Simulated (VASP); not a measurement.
# BP in VASP: notebook

BP is run at these levels: HSE06; tasks: single point.

Everything below comes from runs of VASP 6.6.1. Logs are shortened: lines on timing, memory, paths and dates and some standing lists are left out, and cuts for length are marked.

**1. The cell of the first run**

It takes space group I-4m2 (No. 119, tetragonal). Conventional cell: a = 3.240 Å, b = 3.240 Å, c = 4.518 Å, α = 90.00°, β = 90.00°, γ = 90.00°. B (site symmetry -4m2) has 4 P at 1.97 Å within 2.6 Å. Within 2.6 Å of P (site symmetry -4m2) lie 4 B at 1.97 Å.

**2. Single point, HSE06 (epitaxial xy strain +1.0%)**

POSCAR reads:

```
BP
1.0
    0.0000000000      2.2909988435      2.2591363518
    2.2909988435      0.0000000000      2.2591363518
    2.2909988435      2.2909988435      0.0000000000
B P
1 1
Direct
    0.0000000000      0.0000000000      0.0000000000
    0.2500000000      0.2500000000      0.2500000000
```

INCAR.step1 reads:

```
SYSTEM = BP
PREC = Accurate
ENCUT = 520
EDIFF = 1E-5
ISMEAR = 0
SIGMA = 0.01
LREAL = .FALSE.
LASPH = .TRUE.
NELM = 100
ALGO = Normal
ISIF = 2
LWAVE = .TRUE.
LCHARG = .FALSE.
GGA = PE
NBANDS = 11
```

INCAR.step2 reads:

```
SYSTEM = BP
PREC = Accurate
ENCUT = 520
EDIFF = 1E-6
ISMEAR = 0
SIGMA = 0.01
LREAL = .FALSE.
LASPH = .TRUE.
NELM = 100
ALGO = Normal
ISIF = 2
LWAVE = .FALSE.
LCHARG = .FALSE.
GGA = PE
LHFCALC = .TRUE.
HFSCREEN = 0.2079
PRECFOCK = Normal
ISTART = 1
NBANDS = 11
```

KPOINTS reads:

```
regular mesh
0
G
  6 6 6
  0 0 0
```

Potentials or basis: VASP PAW PBE potentials, release 64 (B, P).

Launch:

```bash
cat potpaw_PBE.64/B/POTCAR potpaw_PBE.64/P/POTCAR > POTCAR
cp INCAR.step1 INCAR
mpirun -np 1 vasp_std > vasp.out
cp INCAR.step2 INCAR
mpirun -np 1 vasp_std > vasp.out
```

OUTCAR:

```text
SYSTEM = BP
   PREC = Accurate
   ENCUT = 520
   EDIFF = 1E-6
   ISMEAR = 0
   LREAL = .FALSE.
   LASPH = .TRUE.
   NELM = 100
   ISIF = 2
   GGA = PE
   LHFCALC = .TRUE.
   HFSCREEN = 0.2079
   PRECFOCK = Normal
   ISTART = 1

 ion  position               nearest neighbor table
   1  0.000  0.000  0.000-   2 1.97   2 1.97   2 1.97   2 1.97
   2  0.250  0.250  0.250-   1 1.97   1 1.97   1 1.97   1 1.97

  LATTYP: Found a body centered tetragonal cell.
 ALAT       =     3.2399616359
 C/A-ratio  =     1.3945451247

  Lattice vectors:

 A1 = (   0.0000000000,  -2.2909988435,  -2.2591363518)
 A2 = (   0.0000000000,   2.2909988435,  -2.2591363518)
 A3 = (   2.2909988435,   0.0000000000,   2.2591363518)

Analysis of symmetry for initial positions (statically):
=====================================================================
 Subroutine PRICEL returns:
 Original cell was already a primitive cell.

 Routine SETGRP: Setting up the symmetry group for a
 body centered tetragonal supercell.

 Subroutine GETGRP returns: Found  8 space group operations
 (whereof  8 operations were pure point group operations)
 out of a pool of 16 trial point group operations.

The static configuration has the point symmetry D_2d.

Analysis of symmetry for dynamics (positions and initial velocities):
=====================================================================
 Subroutine PRICEL returns:
 Original cell was already a primitive cell.

 Routine SETGRP: Setting up the symmetry group for a
 body centered tetragonal supercell.

 Subroutine GETGRP returns: Found  8 space group operations
 (whereof  8 operations were pure point group operations)
 out of a pool of 16 trial point group operations.

The dynamic configuration has the point symmetry D_2d.

 Subroutine INISYM returns: Found  8 space group operations
 (whereof  8 operations are pure point group operations),
 and found     1 'primitive' translations

----------------------------------------------------------------------------------------

                                     Primitive cell

  volume of cell :      23.7149

  direct lattice vectors                    reciprocal lattice vectors
     0.000000000  2.290998844  2.259136352    -0.218245418  0.218245418  0.221323516
     2.290998844  0.000000000  2.259136352     0.218245418 -0.218245418  0.221323516
     2.290998844  2.290998844  0.000000000     0.218245418  0.218245418 -0.221323516

  length of vectors
     3.217510335  3.217510335  3.239961636     0.379797609  0.379797609  0.379797609

  position of ions in fractional coordinates (direct lattice)
     0.000000000  0.000000000  0.000000000
     0.250000000  0.250000000  0.250000000

  ion indices of the primitive-cell ions
   primitive index   ion index
                 1           1
                 2           2

----------------------------------------------------------------------------------------

 KPOINTS: regular mesh

Automatic generation of k-mesh.
 Grid dimensions read from file:
 generate k-points for:    6    6    6

 Generating k-lattice:

  Cartesian coordinates                     Fractional coordinates (reciprocal lattice)
    -0.036374236  0.036374236  0.036887253     0.166666667  0.000000000  0.000000000
     0.036374236 -0.036374236  0.036887253     0.000000000  0.166666667  0.000000000
     0.036374236  0.036374236 -0.036887253     0.000000000  0.000000000  0.166666667

  Length of vectors
     0.063299601  0.063299601  0.063299601

  Shift w.r.t. Gamma in fractional coordinates (k-lattice)
     0.000000000  0.000000000  0.000000000

 Subroutine IBZKPT returns following result:
 ===========================================

 Found     30 irreducible k-points:

 Following reciprocal coordinates:
            Coordinates               Weight
  0.000000  0.000000  0.000000      1.000000
  0.166667 -0.000000  0.000000      8.000000
  0.333333  0.000000  0.000000      8.000000
  0.500000  0.000000  0.000000      4.000000
  0.166667  0.166667  0.000000      2.000000
  0.333333  0.166667  0.000000      8.000000
[... 16 lines left out ...]
  0.333333  0.000000  0.333333      4.000000
  0.500000  0.000000  0.333333     16.000000
 [... further k-points ...]
   k-points           NKPTS =     30   k-points in BZ     NKDIM =    216   number of bands    NBANDS=     11
   number of dos      NEDOS =    301   number of ions     NIONS =      2
   total plane-waves  NPLWV =  13824
   dimension x,y,z NGX =    24 NGY =   24 NGZ =   24
   dimension x,y,z NGXF=    48 NGYF=   48 NGZF=   48
   ions per type =               1   1
   NGX,Y,Z   is equivalent  to a cutoff of  12.40, 12.40, 12.31 a.u.
   NGXF,Y,Z  is equivalent  to a cutoff of  24.80, 24.80, 24.63 a.u.
 SYSTEM =  BP
   PREC   = accura    normal or accurate (medium, high low for compatibility)
   ISTART =      1    job   : 0-new  1-cont  2-samecut
   ICHARG =      0    charge: 1-file 2-atom 10-const
   ISPIN  =      1    spin polarized calculation?
   LNONCOLLINEAR =      F non collinear calculations
   LSORBIT =      F    spin-orbit coupling
   LASPH  =      T    aspherical Exc in radial PAW
   ENCUT  =  520.0 eV  38.22 Ry    6.18 a.u.   5.98  5.98  6.02*2*pi/ulx,y,z
   NELM   =    100;   NELMIN=  2; NELMDL=  0     # of ELM steps
   EDIFF  = 0.1E-05   stopping-criterion for ELM
   LREAL  =      F    real-space projection
   EDIFFG = 0.1E-04   stopping-criterion for IOM
   NSW    =      0    number of steps for IOM
   IBRION =     -1    ionic relax: 0-MD 1-quasi-New 2-CG
   NFREE  =      0    steps in history (QN), initial steepest desc. (CG)
   ISIF   =      2    stress and relaxation
   ISYM   =      3    0-nonsym 1-usesym 2-fastsym
   POTIM  = 0.5000    time-step for ionic-motion
   TEBEG  =    0.0;   TEEND  =   0.0 temperature during run
   PSTRESS=    0.0 pullay stress
   NELECT =       8.0000    total number of electrons
   NUPDOWN=      -1.0000    fix difference up-down
   EMIN   =  10.00;   EMAX   =-10.00  energy-range for DOS
   EFERMI =   0.00;   METHOD = LEGACY
   ISMEAR =     0;   SIGMA  =   0.01  broadening in eV -4-tet -1-fermi 0-gaus
   EFERMI_NEDOS =   21; number of points for ismear=-14 and -15
   IALGO  =     38    algorithm
   IMIX   =      1    mixing-type and parameters
     AMIX     =   0.40;   BMIX     =  1.00
     AMIX_MAG =   1.60;   BMIX_MAG =  1.00
  volume/ion in A,a.u.               =      11.86        80.02
  Fermi-wavevector in a.u.,A,eV,Ry     =   1.139631  2.153590 17.670674  1.298758
  Thomas-Fermi vector in A             =   2.276334
   LORBIT       =      0    0 simple, 1 ext, 2 COOP (PROOUT), +10 PAW based schemes
   GGA     = PE    functional components
   LHFCALC =     T    Hartree Fock is set to
   PRECFOCK=normal    Normal, Fast or Accurate (Low or Medium for compatibility)
   ENCUT4O =  -1.0   cutoff for four orbital integrals eV
   NKREDX  =     1    reduce k-point grid by
   NKREDY  =     1    reduce k-point grid by
   NKREDZ  =     1    reduce k-point grid by
   AEXX    =    0.2500 exact exchange contribution
   HFSCREEN=    0.2079 screening length (either q_TF or 0.3 A-1)
   HFSCREENC=   0.2079 screening length for correlation (either q_TF or 0.3 A-1)
   ENCUTFOCK=  -1.0 apply spherical cutoff to Coloumb kernel
   IVDW    =     0    specifies the selected vdW correction
   LEPSILON=     F    determine dielectric tensor
   LRPA    =     F    only Hartree local field effects (RPA)
 non-spin polarized calculation
 Gauss-broadening in eV      SIGMA  =   0.01
  energy-cutoff  :      520.00
  volume of cell :       23.71
 maximum number of plane-waves:       650
  NGX = 18; NGY = 18; NGZ = 20

 number of electron       8.0000000 magnetization

 Free energy of the ion-electron system (eV)
  ---------------------------------------------------
  ext. energy  EPLUGINS =         0.00000000
  ---------------------------------------------------
  free energy    TOTEN  =       -14.81431864 eV

  energy without entropy =      -14.81431864  energy(sigma->0) =      -14.81431864

 E-fermi :   7.0189     XC(G=0):  -8.9578

 val. band max:        6.9267817269   @ k =   0.0000   0.0000   0.0000
 cond. band min:       8.8162001614   @ k =   0.5000   0.5000   0.0000
 fundamental gap:      1.8894184345
 Fermi energy:         7.0189107951

 k-point     1 :       0.0000    0.0000    0.0000
  band No.  band energies     occupation
      1     -10.1176      2.00000
      2       6.7853      2.00000
      3       6.7853      2.00000
      4       6.9268      2.00000
      5      11.0921      0.00000
      6      11.1732      0.00000
      7      11.1732      0.00000
      8      15.2780      0.00000
      9      19.3244      0.00000
     10      20.0415      0.00000
     11      20.4199      0.00000

 k-point     2 :       0.1667   -0.0000    0.0000
  band No.  band energies     occupation
      1      -9.5776      2.00000
      2       3.7758      2.00000
      3       6.0717      2.00000
      4       6.1944      2.00000
      5      11.7291      0.00000
      6      12.1127      0.00000
      7      12.1163      0.00000
      8      16.6692      0.00000
      9      18.8493      0.00000
     10      19.0729      0.00000
     11      20.6592      0.00000

 k-point     3 :       0.3333    0.0000    0.0000
  band No.  band energies     occupation
      1      -8.0392      2.00000
      2      -0.5215      2.00000
      3       5.1623      2.00000
      4       5.3301      2.00000
      5      11.5834      0.00000
      6      12.6444      0.00000
      7      12.7733      0.00000
      8      18.1906      0.00000
      9      19.9623      0.00000
     10      20.0185      0.00000
     11      21.4182      0.00000
[... 267 lines left out ...]
 k-point    23 :       0.3333    0.0000    0.3333
  band No.  band energies     occupation
      1      -7.3250      2.00000
      2       0.5865      2.00000
      3       3.0844      2.00000
      4       3.1238      2.00000
      5       9.0314      0.00000
      6      11.0292      0.00000
      7      17.6094      0.00000
      8      17.9698      0.00000
      9      21.8223      0.00000
     10      23.2047      0.00000
     11      25.3082      0.00000

 k-point    24 :       0.5000    0.0000    0.3333
  band No.  band energies     occupation
      1      -5.6739      2.00000
      2      -1.5478      2.00000
      3       1.2769      2.00000
      4       2.8871      2.00000
      5       9.6004      0.00000
      6      11.9686      0.00000
      7      18.0864      0.00000
      8      18.5086      0.00000
      9      22.0123      0.00000
     10      23.4571      0.00000
     11      25.9049      0.00000

 [... further k-points ...]

------------------------ aborting loop because EDIFF is reached ----------------------------------------

  FORCE on cell =-STRESS in cart. coord.  units (eV):
  Direction    XX          YY          ZZ          XY          YZ          ZX
  --------------------------------------------------------------------------------------
  -------------------------------------------------------------------------------------
  Total       -0.8532709     -0.8532709     -0.2804198      0.0000000      0.0000000      0.0000000
  in kB      -57.6468180    -57.6468180    -18.9451094      0.0000000      0.0000000      0.0000000
  external PRESSURE =     -44.7462485 kB  Pullay stress =       0.0000000 kB

 VOLUME and BASIS-vectors are now :
 -----------------------------------------------------------------------------
  energy-cutoff  :      520.00
  volume of cell :       23.71
      direct lattice vectors                 reciprocal lattice vectors
     0.000000000  2.290998844  2.259136352    -0.218245418  0.218245418  0.221323516
     2.290998844  0.000000000  2.259136352     0.218245418 -0.218245418  0.221323516
     2.290998844  2.290998844  0.000000000     0.218245418  0.218245418 -0.221323516

 POSITION                                       TOTAL-FORCE (eV/Angst)
 -----------------------------------------------------------------------------------
      0.00000      0.00000      0.00000         0.000000      0.000000     -0.000000
      1.14550      1.14550      1.12957        -0.000000     -0.000000      0.000000
 -----------------------------------------------------------------------------------
    total drift:                               -0.000000     -0.000000      0.000000

  FREE ENERGIE OF THE ION-ELECTRON SYSTEM (eV)
  ---------------------------------------------------
  free  energy   TOTEN  =       -14.8143186365 eV

  energy  without entropy=      -14.8143186365  energy(sigma->0) =      -14.81431864
```

Run time: 6.4 min. Hardware: 1 thread of AMD EPYC 9R45 (Zen 5), shared host; peak memory 0.21 GiB.

Results:

| Quantity | Value |
| --- | --- |
| Free energy | -14.8143 eV |
| Pressure | -4.5 GPa |
| Band gap on the k mesh | 1.89 eV (least direct gap 4.17 eV) |

Stress tensor (GPa, compression positive):
```
-5.76  0.00  0.00
 0.00 -5.76  0.00
 0.00  0.00 -1.89
```

Caveat: the cell differs from its parent crystal (epitaxial xy strain +1.0%); the cell stands under tension; the PAW data sets were made with another functional, which shifts forces and pressure a little. A k mesh can miss the band edges.

[end of part 1 of 2]
